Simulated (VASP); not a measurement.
# MoWSeS3 (an interface model) in VASP: single point with PBEsol+D3(BJ)

Aim: the single point of MoWSeS3 (an interface model) with PBEsol+D3(BJ).

Program: VASP 6.6.1. These are calculated values, not measurements. Logs are shortened: lines on timing, memory, paths and dates and some standing lists are left out, and cuts for length are marked.

### 1 The cell of the first run

The cell holds layers of an interface, 6 atoms: a = 3.150 Å, b = 3.150 Å, c = 24.540 Å, α = 90.00°, β = 90.00°, γ = 120.00°.

### 2 Single point, PBEsol+D3(BJ)

INCAR reads:

```
SYSTEM = MoWSeS3
ALGO = Normal
DIPOL = 0.5 0.5 0.499
EDIFF = 1E-6
ENCUT = 400
GGA = PS
GGA_COMPAT = .False.
IDIPOL = 3
ISIF = 2
ISMEAR = 0
IVDW = 12
LASPH = .True.
LCHARG = .False.
LDIPOL = .True.
LREAL = .False.
LWAVE = .False.
NBANDS = 35
NELM = 120
NELMDL = -8
PREC = Accurate
SIGMA = 0.04
```

KPOINTS reads:

```
k-points
0
Gamma
  12 12 1
  0 0 0
```

POSCAR reads:

```
MoWSeS3
1.0
    3.1496213798      0.0000000000      0.0000000000
   -1.5748106899      2.7276521272      0.0000000000
    0.0000000000      0.0000000000     24.5400000000
S W Mo Se
3 1 1 1
Direct
    0.6666666667      0.3333333333      0.3157134909
    0.6666666667      0.3333333333      0.4428656058
    0.0000000000      0.0000000000      0.5535424565
    0.3333333333      0.6666666667      0.3794118609
    0.3333333333      0.6666666667      0.6160411828
    0.0000000000      0.0000000000      0.6859054358
```

Potentials or basis: VASP PAW PBE potentials, release 64 (S, W_sv, Mo_sv, Se).

Command:

```bash
> cat potpaw_PBE.64/S/POTCAR potpaw_PBE.64/W_sv/POTCAR potpaw_PBE.64/Mo_sv/POTCAR potpaw_PBE.64/Se/POTCAR > POTCAR
> mpirun -np 1 vasp_std > vasp.out
```

OUTCAR:

```text
SYSTEM = MoWSeS3
   EDIFF = 1E-6
   ENCUT = 400
   GGA = PS
   ISIF = 2
   ISMEAR = 0
   IVDW = 12
   LASPH = .True.
   LREAL = .False.
   NELM = 120
   NELMDL = -8
   PREC = Accurate
 IVDW          = 12

 ion  position               nearest neighbor table
   1  0.667  0.333  0.316-   4 2.40   4 2.40   4 2.40
   2  0.667  0.333  0.443-   4 2.39   4 2.39   4 2.39
   3  0.000  0.000  0.554-   5 2.38   5 2.38   5 2.38
   4  0.333  0.667  0.379-   2 2.39   2 2.39   2 2.39   1 2.40   1 2.40   1 2.40
   5  0.333  0.667  0.616-   3 2.38   3 2.38   3 2.38   6 2.50   6 2.50   6 2.50
   6  0.000  0.000  0.686-   5 2.50   5 2.50   5 2.50

  LATTYP: Found a hexagonal cell.
 ALAT       =     3.1496213798
 C/A-ratio  =     7.7914126940

  Lattice vectors:

 A1 = (   3.1496213798,   0.0000000000,   0.0000000000)
 A2 = (  -1.5748106899,   2.7276521272,   0.0000000000)
 A3 = (   0.0000000000,   0.0000000000,  24.5400000000)

Analysis of symmetry for initial positions (statically):
=====================================================================
 Subroutine PRICEL returns:
 Original cell was already a primitive cell.

 Routine SETGRP: Setting up the symmetry group for a
 hexagonal supercell.

 Subroutine GETGRP returns: Found  6 space group operations
 (whereof  6 operations were pure point group operations)
 out of a pool of 24 trial point group operations.

The static configuration has the point symmetry C_3v.

Analysis of symmetry for dynamics (positions and initial velocities):
=====================================================================
 Subroutine PRICEL returns:
 Original cell was already a primitive cell.

 Routine SETGRP: Setting up the symmetry group for a
 hexagonal supercell.

 Subroutine GETGRP returns: Found  6 space group operations
 (whereof  6 operations were pure point group operations)
 out of a pool of 24 trial point group operations.

The dynamic configuration has the point symmetry C_3v.

 Subroutine INISYM returns: Found  6 space group operations
 (whereof  6 operations are pure point group operations),
 and found     1 'primitive' translations

----------------------------------------------------------------------------------------

                                     Primitive cell

  volume of cell :     210.8249

  direct lattice vectors                    reciprocal lattice vectors
     3.149621380  0.000000000  0.000000000     0.317498480  0.183307833  0.000000000
    -1.574810690  2.727652127  0.000000000     0.000000000  0.366615666  0.000000000
     0.000000000  0.000000000 24.540000000     0.000000000  0.000000000  0.040749796

  length of vectors
     3.149621380  3.149621380 24.540000000     0.366615666  0.366615666  0.040749796

  position of ions in fractional coordinates (direct lattice)
     0.666666667  0.333333333  0.315713491
     0.666666667  0.333333333  0.442865606
     0.000000000  0.000000000  0.553542456
     0.333333333  0.666666667  0.379411861
     0.333333333  0.666666667  0.616041183
     0.000000000  0.000000000  0.685905436

  ion indices of the primitive-cell ions
   primitive index   ion index
                 1           1
                 2           2
                 3           3
                 4           4
                 5           5
                 6           6

----------------------------------------------------------------------------------------

 KPOINTS: k-points

Automatic generation of k-mesh.
 Grid dimensions read from file:
 generate k-points for:   12   12    1

 Generating k-lattice:

  Cartesian coordinates                     Fractional coordinates (reciprocal lattice)
     0.026458207  0.015275653  0.000000000     0.083333333  0.000000000  0.000000000
     0.000000000  0.030551305  0.000000000     0.000000000  0.083333333  0.000000000
     0.000000000  0.000000000  0.040749796     0.000000000  0.000000000  1.000000000

  Length of vectors
     0.030551305  0.030551305  0.040749796

  Shift w.r.t. Gamma in fractional coordinates (k-lattice)
     0.000000000  0.000000000  0.000000000

 Subroutine IBZKPT returns following result:
 ===========================================

 Found     19 irreducible k-points:

 Following reciprocal coordinates:
            Coordinates               Weight
  0.000000  0.000000  0.000000      1.000000
  0.083333 -0.000000  0.000000      6.000000
  0.166667 -0.000000  0.000000      6.000000
  0.250000 -0.000000  0.000000      6.000000
  0.333333  0.000000  0.000000      6.000000
  0.416667 -0.000000  0.000000      6.000000
[... 11 lines left out ...]
  0.333333  0.250000  0.000000     12.000000
  0.333333  0.333333  0.000000      2.000000
   k-points           NKPTS =     19   k-points in BZ     NKDIM =     19   number of bands    NBANDS=     35
   number of dos      NEDOS =    301   number of ions     NIONS =      6
   total plane-waves  NPLWV =  92160
   dimension x,y,z NGX =    24 NGY =   24 NGZ =  160
   dimension x,y,z NGXF=    48 NGYF=   48 NGZF=  320
   ions per type =               3   1   1   1
   NGX,Y,Z   is equivalent  to a cutoff of  12.67, 12.67, 10.84 a.u.
   NGXF,Y,Z  is equivalent  to a cutoff of  25.34, 25.34, 21.68 a.u.
 SYSTEM =  MoWSeS3
   PREC   = accura    normal or accurate (medium, high low for compatibility)
   ISTART =      0    job   : 0-new  1-cont  2-samecut
   ICHARG =      2    charge: 1-file 2-atom 10-const
   ISPIN  =      1    spin polarized calculation?
   LNONCOLLINEAR =      F non collinear calculations
   LSORBIT =      F    spin-orbit coupling
   LASPH  =      T    aspherical Exc in radial PAW
   ENCUT  =  400.0 eV  29.40 Ry    5.42 a.u.   5.14  5.14 40.02*2*pi/ulx,y,z
   NELM   =    120;   NELMIN=  2; NELMDL= -8     # of ELM steps
   EDIFF  = 0.1E-05   stopping-criterion for ELM
   LREAL  =      F    real-space projection
   EDIFFG = 0.1E-04   stopping-criterion for IOM
   NSW    =      0    number of steps for IOM
   IBRION =     -1    ionic relax: 0-MD 1-quasi-New 2-CG
   NFREE  =      0    steps in history (QN), initial steepest desc. (CG)
   ISIF   =      2    stress and relaxation
   ISYM   =      2    0-nonsym 1-usesym 2-fastsym
   POTIM  = 0.5000    time-step for ionic-motion
   TEBEG  =    0.0;   TEEND  =   0.0 temperature during run
   PSTRESS=    0.0 pullay stress
   NELECT =      52.0000    total number of electrons
   NUPDOWN=      -1.0000    fix difference up-down
   EMIN   =  10.00;   EMAX   =-10.00  energy-range for DOS
   EFERMI =   0.00;   METHOD = LEGACY
   ISMEAR =     0;   SIGMA  =   0.04  broadening in eV -4-tet -1-fermi 0-gaus
   EFERMI_NEDOS =   21; number of points for ismear=-14 and -15
   IALGO  =     38    algorithm
   IMIX   =      4    mixing-type and parameters
     AMIX     =   0.40;   BMIX     =  1.00
     AMIX_MAG =   1.60;   BMIX_MAG =  1.00
  volume/ion in A,a.u.               =      35.14       237.12
  Fermi-wavevector in a.u.,A,eV,Ry     =   1.026681  1.940145 14.341532  1.054073
  Thomas-Fermi vector in A             =   2.160586
   LORBIT       =      0    0 simple, 1 ext, 2 COOP (PROOUT), +10 PAW based schemes
   GGA     = PS    functional components
   LHFCALC =     F    Hartree Fock is set to
   AEXX    =    0.0000 exact exchange contribution
   IVDW    =    12    specifies the selected vdW correction
   LEPSILON=     F    determine dielectric tensor
   LRPA    =     F    only Hartree local field effects (RPA)
 non-spin polarized calculation
 Gauss-broadening in eV      SIGMA  =   0.04
  energy-cutoff  :      400.00
  volume of cell :      210.82
 maximum number of plane-waves:      3855
 NGX is ok and might be reduce to    24
   NGX = 11   NGY = 11   NGZ = 81

 dipolmoment           0.000000      0.000000      0.000031 electrons x Angstroem

 number of electron      51.9999997 magnetization

 dipolmoment           0.000000      0.000000     -0.030597 electrons x Angstroem

 Free energy of the ion-electron system (eV)
  ---------------------------------------------------
  ext. energy  EPLUGINS =         0.00000000
  ---------------------------------------------------
  free energy    TOTEN  =       -47.65967185 eV

  energy without entropy =      -47.65967185  energy(sigma->0) =      -47.65967185

 E-fermi :   1.9434     XC(G=0):  -6.0110

 val. band max:        1.5605781888   @ k =   0.0000   0.0000   0.0000
 cond. band min:       2.3663801148   @ k =   0.1667   0.1667   0.0000
 fundamental gap:      0.8058019261
 Fermi energy:         1.9433708647

 k-point     1 :       0.0000    0.0000    0.0000
  band No.  band energies     occupation
      1     -73.0189      2.00000
      2     -59.9070      2.00000
      3     -37.2996      2.00000
      4     -37.1077      2.00000
      5     -37.1077      2.00000
      6     -34.1695      2.00000
[... 27 lines left out ...]
     34       4.1674      0.00000
     35       5.5413      0.00000

 k-point     2 :       0.0833   -0.0000    0.0000
  band No.  band energies     occupation
      1     -73.0175      2.00000
      2     -59.9041      2.00000
      3     -37.2949      2.00000
      4     -37.1336      2.00000
      5     -37.1137      2.00000
      6     -34.1637      2.00000
[... 27 lines left out ...]
     34       4.1461      0.00000
     35       5.7155      0.00000

 k-point     3 :       0.1667   -0.0000    0.0000
  band No.  band energies     occupation
      1     -73.0139      2.00000
      2     -59.8961      2.00000
      3     -37.2821      2.00000
      4     -37.2040      2.00000
      5     -37.1300      2.00000
      6     -34.1475      2.00000
[... 27 lines left out ...]
     34       4.6274      0.00000
     35       6.1418      0.00000
[... 533 lines left out ...]
 k-point    18 :       0.3333    0.2500    0.0000
  band No.  band energies     occupation
      1     -72.9973      2.00000
      2     -59.8590      2.00000
      3     -37.4191      2.00000
      4     -37.3059      2.00000
      5     -37.2226      2.00000
      6     -34.2046      2.00000
[... 27 lines left out ...]
     34       6.3023      0.00000
     35       7.0205      0.00000

 k-point    19 :       0.3333    0.3333    0.0000
  band No.  band energies     occupation
      1     -72.9967      2.00000
      2     -59.8575      2.00000
      3     -37.3894      2.00000
      4     -37.3514      2.00000
      5     -37.2202      2.00000
      6     -34.1726      2.00000
[... 27 lines left out ...]
     34       6.6145      0.00000
     35       6.9528      0.00000

------------------------ aborting loop because EDIFF is reached ----------------------------------------

 vacuum level on the upper side and lower side of the slab       (xc-potential included)        -0.329         0.203

 Edisp (eV)   -2.02979

 E8    (eV) :    -1.3352

  FORCE on cell =-STRESS in cart. coord.  units (eV):
  Direction    XX          YY          ZZ          XY          YZ          ZX
  --------------------------------------------------------------------------------------
  -------------------------------------------------------------------------------------
  Total       0.03508     0.03508     0.02614     0.00000     0.00000     0.00000
  in kB       0.26657     0.26657     0.19867     0.00000     0.00000     0.00000
  external pressure =        0.24 kB  Pullay stress =        0.00 kB

 VOLUME and BASIS-vectors are now :
 -----------------------------------------------------------------------------
  energy-cutoff  :      400.00
  volume of cell :      210.82
      direct lattice vectors                 reciprocal lattice vectors
     3.149621380  0.000000000  0.000000000     0.317498480  0.183307833  0.000000000
    -1.574810690  2.727652127  0.000000000     0.000000000  0.366615666  0.000000000
     0.000000000  0.000000000 24.540000000     0.000000000  0.000000000  0.040749796

 POSITION                                       TOTAL-FORCE (eV/Angst)
 -----------------------------------------------------------------------------------
      1.57481      0.90922      7.74761        -0.000000     -0.000000     -0.022325
      1.57481      0.90922     10.86792         0.000000     -0.000000      0.018766
      0.00000      0.00000     13.58393         0.000000     -0.000000     -0.002783
     -0.00000      1.81843      9.31077         0.000000     -0.000000     -0.002117
     -0.00000      1.81843     15.11765        -0.000000      0.000000     -0.042581
      0.00000      0.00000     16.83212        -0.000000     -0.000000      0.051040
 -----------------------------------------------------------------------------------
    total drift:                                0.000000     -0.000000     -0.000079

  FREE ENERGIE OF THE ION-ELECTRON SYSTEM (eV)
  ---------------------------------------------------
  free  energy   TOTEN  =       -49.6894573305 eV

  energy  without entropy=      -49.6894573305  energy(sigma->0) =      -49.68945733

 vacuum level on the upper side and lower side of the slab         5.951         6.591
```

Run time: 91 s. Hardware: 1 thread of Intel Xeon (Emerald Rapids), shared host; peak memory 0.36 GiB.

Results:

```
Free energy                : -49.6895 eV
Largest force              : 0.051 eV/Å
Band gap on the k mesh     : 0.81 eV (least direct gap 1.70 eV)
Dispersion energy per atom : -0.338 eV
```

Forces in eV/Å, atoms in the order of the input:
```
S    0.000  0.000 -0.022
S    0.000  0.000  0.019
S    0.000  0.000 -0.003
W    0.000  0.000 -0.002
Mo   0.000  0.000 -0.043
Se   0.000  0.000  0.051
```

Levels at points of the mesh, in eV from the valence-band top:
```csv
k point,band 24,band 25,band 26,band 27,band 28,band 29
"(0.00, 0.00, 0.00)",-1.91,-1.22,0.00,2.10,2.10,2.34
"(0.50, 0.00, 0.00)",-1.75,-1.40,-1.38,1.57,1.91,2.30
```

Caveat: the PAW data sets were made with another functional, which shifts forces and pressure a little; spin-orbit coupling is left out, which moves the levels of the heavy elements.
